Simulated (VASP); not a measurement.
# Ti (R-3m) in VASP: single point with PBEsol

Aim: the single point of Ti with PBEsol.

Program: VASP 6.6.1. These are calculated values, not measurements. Logs are shortened: lines on timing, memory, paths and dates and some standing lists are left out, and cuts for length are marked.

## Step 1: The cell of the first run

Symmetry: R-3m, No. 166, trigonal system. Conventional cell: a = 2.868 Å, b = 2.868 Å, c = 14.050 Å, α = 90.00°, β = 90.00°, γ = 120.00°. Ti (site symmetry 3m) has 12 Ti at 2.51 to 3.25 Å within 3.3 Å.

## Step 2: Single point, PBEsol (atoms displaced along a vibrational mode)

INCAR

```
PREC = Accurate
ENCUT = 520
EDIFF = 1E-7
ISMEAR = 0
SIGMA = 0.15
LREAL = F
LASPH = T
NELM = 80
ALGO = Fast
ISIF = 2
LWAVE = F
LCHARG = T
GGA = PS
LELF = T
LVHAR = T
NBANDS = 19
```

KPOINTS

```
regular mesh
0
Gamma
  24 24 24
```

POSCAR

```
Ti
1.0
    0.0000000000     -2.0279211515     -2.0279211515
   -2.0279211515      0.0000000000     -2.0279211515
    2.0279211515      2.0279211515     -4.0558423031
Ti
2
Direct
    0.5160144060      0.5160144060      0.4519567820
   -0.0160144060     -0.0160144060      0.0480432180
```

Potentials or basis: VASP PAW PBE potentials, release 64 (Ti_sv).

Launch:

```console
cat potpaw_PBE.64/Ti_sv/POTCAR > POTCAR
mpirun -np 1 vasp_std > vasp.out
```

OUTCAR:

```text
PREC = Accurate
   ENCUT = 520
   EDIFF = 1E-7
   ISMEAR = 0
   LREAL = F
   LASPH = T
   NELM = 80
   ISIF = 2
   GGA = PS

 ion  position               nearest neighbor table
   1  0.516  0.516  0.452-   2 2.51   2 2.51   2 2.51
   2  0.984  0.984  0.048-   1 2.51   1 2.51   1 2.51

  LATTYP: Found a trigonal (rhomboedric) cell.
 ALAT       =     4.9673720598
 COS(alpha) =     0.8333333333

  Lattice vectors:

 A1 = (   2.0279211515,   4.0558423030,  -2.0279211516)
 A2 = (   4.0558423030,   2.0279211515,  -2.0279211516)
 A3 = (   2.0279211515,   2.0279211515,  -4.0558423031)

Analysis of symmetry for initial positions (statically):
=====================================================================
 Subroutine PRICEL returns:
 Original cell was already a primitive cell.

 Routine SETGRP: Setting up the symmetry group for a
 trigonal (rhombohedral) supercell.

 Subroutine GETGRP returns: Found 12 space group operations
 (whereof  6 operations were pure point group operations)
 out of a pool of 12 trial point group operations.

The static configuration has the point symmetry C_3v.
 The point group associated with its full space group is D_3d.

Analysis of symmetry for dynamics (positions and initial velocities):
=====================================================================
 Subroutine PRICEL returns:
 Original cell was already a primitive cell.

 Routine SETGRP: Setting up the symmetry group for a
 trigonal (rhombohedral) supercell.

 Subroutine GETGRP returns: Found 12 space group operations
 (whereof  6 operations were pure point group operations)
 out of a pool of 12 trial point group operations.

The dynamic configuration has the point symmetry C_3v.
 The point group associated with its full space group is D_3d.

 Subroutine INISYM returns: Found 12 space group operations
 (whereof  6 operations are pure point group operations),
 and found     1 'primitive' translations

----------------------------------------------------------------------------------------

                                     Primitive cell

  volume of cell :      33.3590

[... 74 lines left out ...]
   dimension x,y,z NGXF=    48 NGYF=   48 NGZF=   80
   ions per type =               2
   NGX,Y,Z   is equivalent  to a cutoff of  13.91, 13.91, 13.39 a.u.
   NGXF,Y,Z  is equivalent  to a cutoff of  27.82, 27.82, 26.77 a.u.
 SYSTEM =  unknown system
   PREC   = accura    normal or accurate (medium, high low for compatibility)
   ISTART =      0    job   : 0-new  1-cont  2-samecut
   ICHARG =      2    charge: 1-file 2-atom 10-const
   ISPIN  =      1    spin polarized calculation?
   LNONCOLLINEAR =      F non collinear calculations
   LSORBIT =      F    spin-orbit coupling
   LASPH  =      T    aspherical Exc in radial PAW
   ENCUT  =  520.0 eV  38.22 Ry    6.18 a.u.   5.33  5.33  9.24*2*pi/ulx,y,z
   NELM   =     80;   NELMIN=  2; NELMDL= -5     # of ELM steps
   EDIFF  = 0.1E-06   stopping-criterion for ELM
   LREAL  =      F    real-space projection
   EDIFFG = 0.1E-05   stopping-criterion for IOM
   NSW    =      0    number of steps for IOM
   IBRION =     -1    ionic relax: 0-MD 1-quasi-New 2-CG
   NFREE  =      0    steps in history (QN), initial steepest desc. (CG)
   ISIF   =      2    stress and relaxation
   ISYM   =      2    0-nonsym 1-usesym 2-fastsym
   POTIM  = 0.5000    time-step for ionic-motion
   TEBEG  =    0.0;   TEEND  =   0.0 temperature during run
   PSTRESS=    0.0 pullay stress
   NELECT =      24.0000    total number of electrons
   NUPDOWN=      -1.0000    fix difference up-down
   EMIN   =  10.00;   EMAX   =-10.00  energy-range for DOS
   EFERMI =   0.00;   METHOD = LEGACY
   ISMEAR =     0;   SIGMA  =   0.15  broadening in eV -4-tet -1-fermi 0-gaus
   EFERMI_NEDOS =   21; number of points for ismear=-14 and -15
   IALGO  =     68    algorithm
   IMIX   =      4    mixing-type and parameters
     AMIX     =   0.40;   BMIX     =  1.00
     AMIX_MAG =   1.60;   BMIX_MAG =  1.00
  volume/ion in A,a.u.               =      16.68       112.56
  Fermi-wavevector in a.u.,A,eV,Ry     =   1.466924  2.772084 29.277901  2.151865
  Thomas-Fermi vector in A             =   2.582603
   LORBIT       =      0    0 simple, 1 ext, 2 COOP (PROOUT), +10 PAW based schemes
   GGA     = PS    functional components
   LHFCALC =     F    Hartree Fock is set to
   AEXX    =    0.0000 exact exchange contribution
   IVDW    =     0    specifies the selected vdW correction
   LEPSILON=     F    determine dielectric tensor
   LRPA    =     F    only Hartree local field effects (RPA)
 non-spin polarized calculation
 RMM-DIIS sequential band-by-band and
 Gauss-broadening in eV      SIGMA  =   0.15
  energy-cutoff  :      520.00
  volume of cell :       33.36
 maximum number of plane-waves:       923
 NGX is ok and might be reduce to    24

 number of electron      23.9999997 magnetization

 Free energy of the ion-electron system (eV)
  ---------------------------------------------------
  ext. energy  EPLUGINS =         0.00000000
  ---------------------------------------------------
  free energy    TOTEN  =       -16.05157994 eV

  energy without entropy =      -16.01514535  energy(sigma->0) =      -16.03336265

 E-fermi :   8.5137     XC(G=0): -11.7315

 val. band max:        8.5130245270   @ k =   0.2500   0.2083   0.0833
 cond. band min:       8.5138282885   @ k =  -0.2917  -0.3333   0.0417
 fundamental gap:      0.0008037614
 Fermi energy:         8.5136732851

 k-point     1 :       0.0000    0.0000    0.0000
  band No.  band energies     occupation
      1     -47.9419      2.00000
      2     -47.6132      2.00000
      3     -24.7335      2.00000
      4     -23.9233      2.00000
      5     -23.9233      2.00000
      6     -23.6811      2.00000
[... 505 lines left out ...]
      6     -23.9653      2.00000
[... 11 lines left out ...]
     18      12.4478      0.00000
     19      12.9334      0.00000

 [... further k-points ...]
[... 5 lines left out ...]
  --------------------------------------------------------------------------------------
  -------------------------------------------------------------------------------------
  Total        1.9314054      1.9314054      1.9314054      0.5550457     -0.5550457     -0.5550457
  in kB       92.7621561     92.7621561     92.7621561     26.6579108    -26.6579108    -26.6579108
  external PRESSURE =      92.7621561 kB  Pullay stress =       0.0000000 kB

 VOLUME and BASIS-vectors are now :
 -----------------------------------------------------------------------------
  energy-cutoff  :      520.00
  volume of cell :       33.36
      direct lattice vectors                 reciprocal lattice vectors
     0.000000000 -2.027921152 -2.027921152     0.123278955 -0.369836864 -0.123278955
    -2.027921152  0.000000000 -2.027921152    -0.369836864  0.123278955 -0.123278955
     2.027921152  2.027921152 -4.055842303     0.123278955  0.123278955 -0.123278955

 POSITION                                       TOTAL-FORCE (eV/Angst)
 -----------------------------------------------------------------------------------
     -0.12990     -0.12990     -3.92594         1.736907      1.736907     -1.736907
     -1.89802     -1.89802     -4.18575        -1.736907     -1.736907      1.736907
 -----------------------------------------------------------------------------------
    total drift:                                0.000000      0.000000     -0.000000

  FREE ENERGIE OF THE ION-ELECTRON SYSTEM (eV)
  ---------------------------------------------------
  free  energy   TOTEN  =       -16.0515799428 eV

  energy  without entropy=      -16.0151453477  energy(sigma->0) =      -16.03336265
```

stdout:

```text
POSCAR found type information on POSCAR Ti
 POSCAR found :  1 types and       2 ions
 scaLAPACK will be used
[... 93 lines left out ...]
 num prob  num prob  num prob  num prob  num prob WARNING in EDDRMM: call to ZHEGV failed, returncode =   8  4     16
 num prob  num prob  num prob  num prob  num prob  num prob RMM:  25    -0.160515286210E+02   -0.13632E-04   -0.16088E-04 88025   0.704E-02    0.395E-02
 num prob  num prob  num prob  num prob  num prob  num prob  num prob  num prob  num prob  num prob  num prob  num prob  num prob  num prob  num prob  num prob  num prob  num prob  num prob  num prob  num prob  num prob  num prob  num prob  num prob  num prob  num prob  num prob  num prob  num prob  num prob  num p
```

Wall time 69 min (1 thread of Oxide Virtual Turin-like, shared host); peak memory 0.7 GiB.

Results:

* Free energy: -16.0516 eV
* Pressure: 9.3 GPa
* Largest force: 3.008 eV/Å
* Band gap on the k mesh: zero (bands 12 and 13 overlap by 1.13 eV)

Forces on the atoms (eV/Å):
```
Ti   1.737  1.737 -1.737
Ti  -1.737 -1.737  1.737
```

Stress tensor (GPa, compression positive):
```
 9.28  2.67 -2.67
 2.67  9.28 -2.67
-2.67 -2.67  9.28
```

Caveat: the cell differs from its parent crystal (atoms displaced along a vibrational mode); the cell stands under pressure; the PAW data sets were made with another functional, which shifts forces and pressure a little.
